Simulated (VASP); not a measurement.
# Pt (P6_3/mmc) in VASP: a series of runs, part 2 of 2

VASP 6.6.1.

**3. Single point, r2SCAN (strain -0.025 along x and y, -0.050 along z)**

The input, POSCAR:

```
Pt
1.0
    2.6916489754      0.0000000000      0.0000000000
   -1.3458244877      2.3310363908      0.0000000000
    0.0000000000      0.0000000000      4.5525273000
Pt
2
Direct
    0.6666666667      0.3333333333      0.7500000000
    0.3333333333      0.6666666667      0.2500000000
```

The input, INCAR.step1:

```
SYSTEM = Pt
PREC = Accurate
ENCUT = 630
ISMEAR = 0
SIGMA = 0.15
LREAL = .FALSE.
LASPH = .TRUE.
NELM = 120
NBANDS = 25
GGA = PE
ALGO = Normal
EDIFF = 1E-5
LWAVE = .TRUE.
LCHARG = .FALSE.
GGA_COMPAT = .FALSE.
```

The input, INCAR.step2:

```
SYSTEM = Pt
PREC = Accurate
ENCUT = 630
EDIFF = 1E-6
ISMEAR = 0
SIGMA = 0.15
LREAL = .FALSE.
LASPH = .TRUE.
NELM = 120
ALGO = Normal
ISIF = 2
LWAVE = .FALSE.
LCHARG = .FALSE.
METAGGA = R2SCAN
LMIXTAU = .TRUE.
NBANDS = 25
ISTART = 1
GGA_COMPAT = .FALSE.
```

The input, KPOINTS:

```
Automatic mesh
0
G
  18 18 10
  0 0 0
```

Potentials or basis: VASP PAW PBE potentials, release 64 (Pt_sv_GW).

Started as:

```console
> cat potpaw_PBE.64/Pt_sv_GW/POTCAR > POTCAR
> cp INCAR.step1 INCAR
> mpirun -np 1 vasp_std > vasp.out
> cp INCAR.step2 INCAR
> mpirun -np 1 vasp_std > vasp.out
```

OUTCAR:

```text
SYSTEM = Pt
   PREC = Accurate
   ENCUT = 630
   EDIFF = 1E-6
   ISMEAR = 0
   LREAL = .FALSE.
   LASPH = .TRUE.
   NELM = 120
   ISIF = 2
   METAGGA = R2SCAN
   ISTART = 1

 ion  position               nearest neighbor table
   1  0.667  0.333  0.750-   2 2.76   2 2.76   2 2.76   2 2.76   2 2.76   2 2.76
   2  0.333  0.667  0.250-   1 2.76   1 2.76   1 2.76   1 2.76   1 2.76   1 2.76

  LATTYP: Found a hexagonal cell.
 ALAT       =     2.6916489754
 C/A-ratio  =     1.6913525284

  Lattice vectors:

 A1 = (   2.6916489754,   0.0000000000,   0.0000000000)
 A2 = (  -1.3458244877,   2.3310363908,   0.0000000000)
 A3 = (   0.0000000000,   0.0000000000,   4.5525273000)

Analysis of symmetry for initial positions (statically):
=====================================================================
 Subroutine PRICEL returns:
 Original cell was already a primitive cell.

 Routine SETGRP: Setting up the symmetry group for a
 hexagonal supercell.

 Subroutine GETGRP returns: Found 24 space group operations
 (whereof 12 operations were pure point group operations)
 out of a pool of 24 trial point group operations.

The static configuration has the point symmetry D_3d.
 The point group associated with its full space group is D_6h.

Analysis of symmetry for dynamics (positions and initial velocities):
=====================================================================
 Subroutine PRICEL returns:
 Original cell was already a primitive cell.

 Routine SETGRP: Setting up the symmetry group for a
 hexagonal supercell.

 Subroutine GETGRP returns: Found 24 space group operations
 (whereof 12 operations were pure point group operations)
 out of a pool of 24 trial point group operations.

The dynamic configuration has the point symmetry D_3d.
 The point group associated with its full space group is D_6h.

 Subroutine INISYM returns: Found 24 space group operations
 (whereof 12 operations are pure point group operations),
 and found     1 'primitive' translations

----------------------------------------------------------------------------------------

                                     Primitive cell

  volume of cell :      28.5641

  direct lattice vectors                    reciprocal lattice vectors
     2.691648975  0.000000000  0.000000000     0.371519470  0.214496866  0.000000000
    -1.345824488  2.331036391  0.000000000     0.000000000  0.428993732  0.000000000
     0.000000000  0.000000000  4.552527300     0.000000000  0.000000000  0.219658211

  length of vectors
     2.691648975  2.691648975  4.552527300     0.428993732  0.428993732  0.219658211

  position of ions in fractional coordinates (direct lattice)
     0.666666667  0.333333333  0.750000000
     0.333333333  0.666666667  0.250000000

  ion indices of the primitive-cell ions
   primitive index   ion index
                 1           1
                 2           2

----------------------------------------------------------------------------------------

 KPOINTS: Automatic mesh

Automatic generation of k-mesh.
 Grid dimensions read from file:
 generate k-points for:   18   18   10

 Generating k-lattice:

  Cartesian coordinates                     Fractional coordinates (reciprocal lattice)
     0.020639971  0.011916493  0.000000000     0.055555556  0.000000000  0.000000000
     0.000000000  0.023832985  0.000000000     0.000000000  0.055555556  0.000000000
     0.000000000  0.000000000  0.021965821     0.000000000  0.000000000  0.100000000

  Length of vectors
     0.023832985  0.023832985  0.021965821

  Shift w.r.t. Gamma in fractional coordinates (k-lattice)
     0.000000000  0.000000000  0.000000000

 Subroutine IBZKPT returns following result:
 ===========================================

 Found    222 irreducible k-points:

 Following reciprocal coordinates:
            Coordinates               Weight
  0.000000  0.000000  0.000000      1.000000
  0.055556  0.000000  0.000000      6.000000
  0.111111  0.000000  0.000000      6.000000
  0.166667  0.000000  0.000000      6.000000
  0.222222  0.000000  0.000000      6.000000
  0.277778 -0.000000  0.000000      6.000000
[... 16 lines left out ...]
  0.333333  0.111111  0.000000     12.000000
  0.388889  0.111111  0.000000     12.000000
 [... further k-points ...]
   k-points           NKPTS =    222   k-points in BZ     NKDIM =    222   number of bands    NBANDS=     25
   number of dos      NEDOS =    301   number of ions     NIONS =      2
   total plane-waves  NPLWV =  23040
   dimension x,y,z NGX =    24 NGY =   24 NGZ =   40
   dimension x,y,z NGXF=    48 NGYF=   48 NGZF=   80
   ions per type =               2
   NGX,Y,Z   is equivalent  to a cutoff of  14.82, 14.82, 14.61 a.u.
   NGXF,Y,Z  is equivalent  to a cutoff of  29.65, 29.65, 29.21 a.u.
 SYSTEM =  Pt
   PREC   = accura    normal or accurate (medium, high low for compatibility)
   ISTART =      1    job   : 0-new  1-cont  2-samecut
   ICHARG =      0    charge: 1-file 2-atom 10-const
   ISPIN  =      1    spin polarized calculation?
   LNONCOLLINEAR =      F non collinear calculations
   LSORBIT =      F    spin-orbit coupling
   LASPH  =      T    aspherical Exc in radial PAW
   ENCUT  =  630.0 eV  46.30 Ry    6.80 a.u.   5.51  5.51  9.32*2*pi/ulx,y,z
   NELM   =    120;   NELMIN=  2; NELMDL=  0     # of ELM steps
   EDIFF  = 0.1E-05   stopping-criterion for ELM
   LREAL  =      F    real-space projection
   EDIFFG = 0.1E-04   stopping-criterion for IOM
   NSW    =      0    number of steps for IOM
   IBRION =     -1    ionic relax: 0-MD 1-quasi-New 2-CG
   NFREE  =      0    steps in history (QN), initial steepest desc. (CG)
   ISIF   =      2    stress and relaxation
   ISYM   =      2    0-nonsym 1-usesym 2-fastsym
   POTIM  = 0.5000    time-step for ionic-motion
   TEBEG  =    0.0;   TEEND  =   0.0 temperature during run
   PSTRESS=    0.0 pullay stress
   NELECT =      36.0000    total number of electrons
   NUPDOWN=      -1.0000    fix difference up-down
   EMIN   =  10.00;   EMAX   =-10.00  energy-range for DOS
   EFERMI =   0.00;   METHOD = LEGACY
   ISMEAR =     0;   SIGMA  =   0.15  broadening in eV -4-tet -1-fermi 0-gaus
   EFERMI_NEDOS =   21; number of points for ismear=-14 and -15
   IALGO  =     38    algorithm
   IMIX   =      4    mixing-type and parameters
     AMIX     =   0.40;   BMIX     =  1.00
     AMIX_MAG =   1.60;   BMIX_MAG =  1.00
  volume/ion in A,a.u.               =      14.28        96.38
  Fermi-wavevector in a.u.,A,eV,Ry     =   1.768353  3.341703 42.546407  3.127073
  Thomas-Fermi vector in A             =   2.835557
   LORBIT       =      0    0 simple, 1 ext, 2 COOP (PROOUT), +10 PAW based schemes
   METAGGA = R2SCAN    functional components
   LHFCALC =     F    Hartree Fock is set to
   AEXX    =    0.0000 exact exchange contribution
   IVDW    =     0    specifies the selected vdW correction
   LEPSILON=     F    determine dielectric tensor
   LRPA    =     F    only Hartree local field effects (RPA)
 non-spin polarized calculation
 Gauss-broadening in eV      SIGMA  =   0.15
  energy-cutoff  :      630.00
  volume of cell :       28.56
 maximum number of plane-waves:      1051
 NGX is ok and might be reduce to    24

 number of electron      36.0000000 magnetization

 Free energy of the ion-electron system (eV)
  ---------------------------------------------------
  ext. energy  EPLUGINS =         0.00000000
  ---------------------------------------------------
  free energy    TOTEN  =      -102.56155127 eV

  energy without entropy =     -102.52489317  energy(sigma->0) =     -102.54322222

 E-fermi :  11.4875     XC(G=0): -15.6925

 val. band max:       11.4838996138   @ k =   0.4444   0.0556   0.0000
 cond. band min:      11.4925505554   @ k =   0.3889   0.0556   0.5000
 fundamental gap:      0.0086509415
 Fermi energy:        11.4875433844

 k-point     1 :       0.0000    0.0000    0.0000
  band No.  band energies     occupation
      1     -89.3674      2.00000
      2     -89.3251      2.00000
      3     -43.1899      2.00000
      4     -42.7683      2.00000
      5     -42.7683      2.00000
      6     -42.6962      2.00000
[... 17 lines left out ...]
     24      29.6517      0.00000
     25      34.2460      0.00000
[... 621 lines left out ...]
      3     -43.2723      2.00000
      4     -43.1970      2.00000
      5     -42.9533      2.00000
      6     -42.9323      2.00000
[... 17 lines left out ...]
     24      25.1505      0.00000
     25      26.6115      0.00000

 [... further k-points ...]

------------------------ aborting loop because EDIFF is reached ----------------------------------------

  FORCE on cell =-STRESS in cart. coord.  units (eV):
  Direction    XX          YY          ZZ          XY          YZ          ZX
  --------------------------------------------------------------------------------------
  -------------------------------------------------------------------------------------
  Total        3.8851002      3.8851002      4.7793452      0.0000000     -0.0000000      0.0000000
  in kB      217.9178346    217.9178346    268.0766232      0.0000000     -0.0000000      0.0000000
  external PRESSURE =     234.6374308 kB  Pullay stress =       0.0000000 kB

 VOLUME and BASIS-vectors are now :
 -----------------------------------------------------------------------------
  energy-cutoff  :      630.00
  volume of cell :       28.56
      direct lattice vectors                 reciprocal lattice vectors
     2.691648975  0.000000000  0.000000000     0.371519470  0.214496866  0.000000000
    -1.345824488  2.331036391  0.000000000     0.000000000  0.428993732  0.000000000
     0.000000000  0.000000000  4.552527300     0.000000000  0.000000000  0.219658211

 POSITION                                       TOTAL-FORCE (eV/Angst)
 -----------------------------------------------------------------------------------
      1.34582      0.77701      3.41440         0.000000     -0.000000      0.000000
     -0.00000      1.55402      1.13813        -0.000000      0.000000      0.000000
 -----------------------------------------------------------------------------------
    total drift:                               -0.000000      0.000000     -0.000000

  FREE ENERGIE OF THE ION-ELECTRON SYSTEM (eV)
  ---------------------------------------------------
  free  energy   TOTEN  =      -102.5615512689 eV

  energy  without entropy=     -102.5248931663  energy(sigma->0) =     -102.54322222
```

It took 8.4 min on 1 thread of Intel Xeon Platinum 8259CL at 2.50GHz (Skylake/Cascade Lake), shared host; peak memory 0.31 GiB.

Results:

```yaml
Free_energy: -102.5616 eV
Pressure: 23.5 GPa
Band_gap_on_the_k_mesh: zero (bands 18 and 19 overlap by 1.57 eV)
```

Stress tensor (GPa, compression positive):
```
21.79  0.00  0.00
 0.00 21.79  0.00
 0.00  0.00 26.81
```

Levels at points of the mesh, in eV from the Fermi level:
| k point | band 15 | band 16 | band 17 | band 18 | band 19 | band 20 | band 21 | band 22 |
| --- | --- | --- | --- | --- | --- | --- | --- | --- |
| (0.00, 0.00, 0.00) | -3.65 | -2.46 | -2.46 | -0.76 | -0.34 | -0.34 | 6.05 | 15.62 |
| (0.50, 0.00, 0.00) | -3.19 | 0.06 | 0.24 | 0.53 | 2.61 | 4.28 | 8.31 | 10.06 |
| (0.00, 0.00, 0.50) | -4.18 | -4.18 | -1.05 | -1.05 | -1.05 | -1.05 | 13.83 | 13.83 |
| (0.50, 0.00, 0.50) | -1.07 | -1.07 | 0.40 | 0.40 | 1.86 | 1.86 | 7.55 | 7.55 |

Caveat: the cell differs from its parent crystal (strain -0.025 along x and y, -0.050 along z); the stress differs along the axes, from 22 to 27 GPa; the PAW data sets were made with another functional, which shifts forces and pressure a little; spin-orbit coupling is left out, which moves the levels of the heavy elements.
